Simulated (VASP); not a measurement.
# GaSb in VASP: further runs

Runs on GaSb. Level: PBE+D3(BJ). Tasks: single point.

Everything below comes from runs of VASP 6.6.1. Logs are shortened: lines on timing, memory, paths and dates and some standing lists are left out, and cuts for length are marked.

### 1 The cell of the first run

The cell holds a slab with vacuum, 4 atoms: a = 4.349 Å, b = 4.349 Å, c = 18.910 Å, α = 90.00°, β = 90.00°, γ = 120.00°.

### 2 Single point, PBE+D3(BJ) (layers slid over each other, then relaxed in part)

The input, INCAR:

```
PREC = Accurate
ENCUT = 400
EDIFF = 1E-6
ISMEAR = 0
SIGMA = 0.05
LREAL = F
LASPH = T
NELM = 120
ALGO = Normal
ISIF = 2
LWAVE = F
LCHARG = F
LDIPOL = T
IDIPOL = 3
DIPOL = 0.5 0.5 0.350
GGA = PE
IVDW = 12
NBANDS = 26
GGA_COMPAT = F
NELMDL = -8
```

The input, KPOINTS:

```
Automatic mesh
0
Gamma
  6 6 1
```

The input, POSCAR:

```
GaSb
1.0
    4.3491655765      0.0000000000      0.0000000000
   -2.1745827882      3.7664878745      0.0000000000
    0.0000000000      0.0000000000     18.9102903910
Ga Sb
2 2
Direct
    0.3333333334      0.6666666667      0.2841546703
    0.1666666666      1.3333333333      0.4625906915
    0.6666666667      0.3333333333      0.2379656741
    0.5000000000      1.0000000000      0.4154671251
```

Potentials or basis: VASP PAW PBE potentials, release 64 (Ga_d, Sb).

Command:

```sh
> cat potpaw_PBE.64/Ga_d/POTCAR potpaw_PBE.64/Sb/POTCAR > POTCAR
> mpirun -np 1 vasp_std > vasp.out
```

OUTCAR:

```text
PREC = Accurate
   ENCUT = 400
   EDIFF = 1E-6
   ISMEAR = 0
   LREAL = F
   LASPH = T
   NELM = 120
   ISIF = 2
   GGA = PE
   IVDW = 12
   NELMDL = -8
 IVDW          = 12

 ion  position               nearest neighbor table
   1  0.333  0.667  0.284-   3 2.66   3 2.66   3 2.66   4 2.78
   2  0.167  0.333  0.463-   4 2.66   4 2.66   4 2.66
   3  0.667  0.333  0.238-   1 2.66   1 2.66   1 2.66   4 3.58
   4  0.500  0.000  0.415-   2 2.66   2 2.66   2 2.66   1 2.78   3 3.58

  LATTYP: Found a hexagonal cell.
 ALAT       =     4.3491655765
 C/A-ratio  =     4.3480272384

  Lattice vectors:

 A1 = (   4.3491655765,   0.0000000000,   0.0000000000)
 A2 = (  -2.1745827882,   3.7664878745,   0.0000000000)
 A3 = (   0.0000000000,   0.0000000000,  18.9102903910)

Analysis of symmetry for initial positions (statically):
=====================================================================
 Subroutine PRICEL returns:
 Original cell was already a primitive cell.

 Routine SETGRP: Setting up the symmetry group for a
 hexagonal supercell.

 Subroutine GETGRP returns: Found  2 space group operations
 (whereof  2 operations were pure point group operations)
 out of a pool of 24 trial point group operations.

The static configuration has the point symmetry C_1h.

Analysis of symmetry for dynamics (positions and initial velocities):
=====================================================================
 Subroutine PRICEL returns:
 Original cell was already a primitive cell.

 Routine SETGRP: Setting up the symmetry group for a
 hexagonal supercell.

 Subroutine GETGRP returns: Found  2 space group operations
 (whereof  2 operations were pure point group operations)
 out of a pool of 24 trial point group operations.

The dynamic configuration has the point symmetry C_1h.

 Subroutine INISYM returns: Found  2 space group operations
 (whereof  2 operations are pure point group operations),
 and found     1 'primitive' translations

----------------------------------------------------------------------------------------

                                     Primitive cell

  volume of cell :     309.7710

  direct lattice vectors                    reciprocal lattice vectors
     4.349165576  0.000000000  0.000000000     0.229929163  0.132749664  0.000000000
    -2.174582788  3.766487875  0.000000000     0.000000000  0.265499328  0.000000000
     0.000000000  0.000000000 18.910290391     0.000000000  0.000000000  0.052881261

  length of vectors
     4.349165576  4.349165576 18.910290391     0.265499328  0.265499328  0.052881261

  position of ions in fractional coordinates (direct lattice)
     0.333333333  0.666666667  0.284154670
     0.166666667  0.333333333  0.462590691
     0.666666667  0.333333333  0.237965674
     0.500000000  0.000000000  0.415467125

  ion indices of the primitive-cell ions
   primitive index   ion index
                 1           1
                 2           2
                 3           3
                 4           4

----------------------------------------------------------------------------------------

 KPOINTS: Automatic mesh

Automatic generation of k-mesh.
 Grid dimensions read from file:
 generate k-points for:    6    6    1

 Generating k-lattice:

  Cartesian coordinates                     Fractional coordinates (reciprocal lattice)
     0.038321527  0.022124944  0.000000000     0.166666667  0.000000000  0.000000000
     0.000000000  0.044249888  0.000000000     0.000000000  0.166666667  0.000000000
     0.000000000  0.000000000  0.052881261     0.000000000  0.000000000  1.000000000

  Length of vectors
     0.044249888  0.044249888  0.052881261

  Shift w.r.t. Gamma in fractional coordinates (k-lattice)
     0.000000000  0.000000000  0.000000000

 Subroutine IBZKPT returns following result:
 ===========================================

 Found     13 irreducible k-points:

 Following reciprocal coordinates:
            Coordinates               Weight
  0.000000  0.000000  0.000000      1.000000
  0.166667 -0.000000  0.000000      4.000000
  0.000000  0.166667  0.000000      2.000000
  0.333333  0.000000  0.000000      4.000000
  0.000000  0.333333  0.000000      2.000000
  0.500000 -0.000000  0.000000      2.000000
  0.000000  0.500000  0.000000      1.000000
  0.166667  0.166667  0.000000      4.000000
 -0.333333  0.166667  0.000000      2.000000
  0.333333  0.166667  0.000000      4.000000
 -0.166667  0.500000  0.000000      4.000000
  0.500000  0.333333  0.000000      4.000000
  0.333333  0.333333  0.000000      2.000000
   k-points           NKPTS =     13   k-points in BZ     NKDIM =     13   number of bands    NBANDS=     26
   number of dos      NEDOS =    301   number of ions     NIONS =      4
   total plane-waves  NPLWV =  98784
   dimension x,y,z NGX =    28 NGY =   28 NGZ =  126
   dimension x,y,z NGXF=    56 NGYF=   56 NGZF=  252
   ions per type =               2   2
   NGX,Y,Z   is equivalent  to a cutoff of  10.70, 10.70, 11.08 a.u.
   NGXF,Y,Z  is equivalent  to a cutoff of  21.41, 21.41, 22.15 a.u.
 SYSTEM =  unknown system
   PREC   = accura    normal or accurate (medium, high low for compatibility)
   ISTART =      0    job   : 0-new  1-cont  2-samecut
   ICHARG =      2    charge: 1-file 2-atom 10-const
   ISPIN  =      1    spin polarized calculation?
   LNONCOLLINEAR =      F non collinear calculations
   LSORBIT =      F    spin-orbit coupling
   LASPH  =      T    aspherical Exc in radial PAW
   ENCUT  =  400.0 eV  29.40 Ry    5.42 a.u.   7.09  7.09 30.84*2*pi/ulx,y,z
   NELM   =    120;   NELMIN=  2; NELMDL= -8     # of ELM steps
   EDIFF  = 0.1E-05   stopping-criterion for ELM
   LREAL  =      F    real-space projection
   EDIFFG = 0.1E-04   stopping-criterion for IOM
   NSW    =      0    number of steps for IOM
   IBRION =     -1    ionic relax: 0-MD 1-quasi-New 2-CG
   NFREE  =      0    steps in history (QN), initial steepest desc. (CG)
   ISIF   =      2    stress and relaxation
   ISYM   =      2    0-nonsym 1-usesym 2-fastsym
   POTIM  = 0.5000    time-step for ionic-motion
   TEBEG  =    0.0;   TEEND  =   0.0 temperature during run
   PSTRESS=    0.0 pullay stress
   NELECT =      36.0000    total number of electrons
   NUPDOWN=      -1.0000    fix difference up-down
   EMIN   =  10.00;   EMAX   =-10.00  energy-range for DOS
   EFERMI =   0.00;   METHOD = LEGACY
   ISMEAR =     0;   SIGMA  =   0.05  broadening in eV -4-tet -1-fermi 0-gaus
   EFERMI_NEDOS =   21; number of points for ismear=-14 and -15
   IALGO  =     38    algorithm
   IMIX   =      4    mixing-type and parameters
     AMIX     =   0.40;   BMIX     =  1.00
     AMIX_MAG =   1.60;   BMIX_MAG =  1.00
  volume/ion in A,a.u.               =      77.44       522.61
  Fermi-wavevector in a.u.,A,eV,Ry     =   0.798906  1.509713  8.683919  0.638250
  Thomas-Fermi vector in A             =   1.905907
   LORBIT       =      0    0 simple, 1 ext, 2 COOP (PROOUT), +10 PAW based schemes
   GGA     = PE    functional components
   LHFCALC =     F    Hartree Fock is set to
   AEXX    =    0.0000 exact exchange contribution
   IVDW    =    12    specifies the selected vdW correction
   LEPSILON=     F    determine dielectric tensor
   LRPA    =     F    only Hartree local field effects (RPA)
 non-spin polarized calculation
 Gauss-broadening in eV      SIGMA  =   0.05
  energy-cutoff  :      400.00
  volume of cell :      309.77
 maximum number of plane-waves:      5661
   NGX = 15   NGY = 15   NGZ = 61

 number of electron      36.0000000 magnetization

 dipolmoment           0.000000      0.000000     -0.064357 electrons x Angstroem

 Free energy of the ion-electron system (eV)
  ---------------------------------------------------
  ext. energy  EPLUGINS =         0.00000000
  ---------------------------------------------------
  free energy    TOTEN  =       -13.37790034 eV

  energy without entropy =      -13.37790019  energy(sigma->0) =      -13.37790026

 E-fermi :  -1.0735     XC(G=0):  -4.0755

 val. band max:       -1.2255363741   @ k =   0.0000   0.0000   0.0000
 cond. band min:      -0.9160923217   @ k =   0.0000   0.3333   0.0000
 fundamental gap:      0.3094440524
 Fermi energy:        -1.0734872978

 k-point     1 :       0.0000    0.0000    0.0000
  band No.  band energies     occupation
      1     -16.0513      2.00000
      2     -16.0240      2.00000
      3     -16.0126      2.00000
      4     -15.9754      2.00000
      5     -15.9513      2.00000
      6     -15.8088      2.00000
[... 18 lines left out ...]
     25       3.1684      0.00000
     26       3.2287      0.00000

 k-point     2 :       0.1667   -0.0000    0.0000
  band No.  band energies     occupation
      1     -16.0489      2.00000
      2     -16.0251      2.00000
      3     -16.0150      2.00000
      4     -15.9768      2.00000
      5     -15.9496      2.00000
      6     -15.8075      2.00000
[... 18 lines left out ...]
     25       3.3073      0.00000
     26       3.5499      0.00000

 k-point     3 :       0.0000    0.1667    0.0000
  band No.  band energies     occupation
      1     -16.0550      2.00000
      2     -16.0231      2.00000
      3     -16.0136      2.00000
      4     -15.9710      2.00000
      5     -15.9527      2.00000
      6     -15.8067      2.00000
[... 253 lines left out ...]
 k-point    12 :       0.5000    0.3333    0.0000
  band No.  band energies     occupation
      1     -16.0436      2.00000
      2     -16.0318      2.00000
      3     -16.0179      2.00000
      4     -15.9800      2.00000
      5     -15.9438      2.00000
      6     -15.8061      2.00000
[... 18 lines left out ...]
     25       4.6919      0.00000
     26       4.9660      0.00000

 k-point    13 :       0.3333    0.3333    0.0000
  band No.  band energies     occupation
      1     -16.0551      2.00000
      2     -16.0249      2.00000
      3     -16.0168      2.00000
      4     -15.9743      2.00000
      5     -15.9464      2.00000
      6     -15.8047      2.00000
[... 18 lines left out ...]
     25       4.7766      0.00000
     26       5.2000      0.00000

------------------------ aborting loop because EDIFF is reached ----------------------------------------

 vacuum level on the upper side and lower side of the slab       (xc-potential included)        -0.528         0.134

 Edisp (eV)   -0.91647

 E8    (eV) :    -0.4489

  FORCE on cell =-STRESS in cart. coord.  units (eV):
  Direction    XX          YY          ZZ          XY          YZ          ZX
  --------------------------------------------------------------------------------------
  -------------------------------------------------------------------------------------
  Total      -0.20172    -0.28294    -0.08172    -0.00000    -0.40902    -0.00000
  in kB      -1.04333    -1.46339    -0.42266    -0.00000    -2.11551    -0.00000
  external pressure =       -0.98 kB  Pullay stress =        0.00 kB

 VOLUME and BASIS-vectors are now :
 -----------------------------------------------------------------------------
  energy-cutoff  :      400.00
  volume of cell :      309.77
      direct lattice vectors                 reciprocal lattice vectors
     4.349165576  0.000000000  0.000000000     0.229929163  0.132749664  0.000000000
    -2.174582788  3.766487875  0.000000000     0.000000000  0.265499328  0.000000000
     0.000000000  0.000000000 18.910290391     0.000000000  0.000000000  0.052881261

 POSITION                                       TOTAL-FORCE (eV/Angst)
 -----------------------------------------------------------------------------------
      0.00000      2.51099      5.37345        -0.000000     -0.260923      0.011830
     -0.00000      1.25550      8.74772         0.000000      0.206154      0.015477
      2.17458      1.25550      4.50000         0.000000      0.369173     -0.017928
      2.17458      0.00000      7.85660        -0.000000     -0.314404     -0.009378
 -----------------------------------------------------------------------------------
    total drift:                                0.000002      0.000133     -0.003183

  FREE ENERGIE OF THE ION-ELECTRON SYSTEM (eV)
  ---------------------------------------------------
  free  energy   TOTEN  =       -14.2943693790 eV

  energy  without entropy=      -14.2943692256  energy(sigma->0) =      -14.29436930

 vacuum level on the upper side and lower side of the slab         3.012         3.645
```

Wall time 2.3 min (1 thread of Intel Xeon 8481C, shared host); peak memory 0.32 GiB.

Results:

- Free energy: -14.2944 eV
- Largest force: 0.370 eV/Å
- Band gap on the k mesh: 0.31 eV (least direct gap 0.61 eV)
- Dispersion energy per atom: -0.229 eV

Forces on the atoms (eV/Å):
```
Ga   0.000 -0.261  0.012
Ga   0.000  0.206  0.015
Sb   0.000  0.369 -0.018
Sb   0.000 -0.314 -0.009
```

Caveat: the cell differs from its parent crystal (layers slid over each other, then relaxed in part); semilocal functionals underestimate gaps, and a narrow one can read as zero; spin-orbit coupling is left out, which moves the levels of the heavy elements.

(Part 1 of 2 ends here.)

The gap in the log of VASP goes by the Fermi energy; the results here count the filled bands.